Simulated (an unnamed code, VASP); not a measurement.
## One calculation of NbSb, two programs

```
CELL_PARAMETERS angstrom
0.00000 3.18845 3.18845
3.18845 0.00000 3.18845
3.18845 3.18845 0.00000
ATOMIC_POSITIONS crystal
Nb 0.00000 0.00000 0.00000
Sb 0.25000 0.25000 0.25000
```

Alike in both runs: task electric field gradients; functional r2SCAN; k mesh 10 × 10 × 10; occupations fermi-dirac, width 0.05 eV; no spin polarisation.

|  | VASP | unnamed code |
| --- | --- | --- |
| version | VASP 6.6.1 | unnamed code |
| potentials or method | VASP PAW PBE potentials, release 64 (Nb_sv, Sb) | PAW with the unnamed code's default frozen-core files, scalar-relativistic |
| plane-wave cutoff (eV) | 520 | 500 |
| valence electrons in the cell | 18 | 28 |

|  | VASP | unnamed code | unnamed code less VASP |
| --- | --- | --- | --- |
| pressure (GPa) | -3.3 | -3.3 | +0.01 |

VASP's potentials were made for PBE, not for r2SCAN. VASP's potentials hold 18 valence electrons a cell and the unnamed code's 28, so a difference there can come from the potentials and not from the codes.

Neither program's run includes spin-orbit coupling.
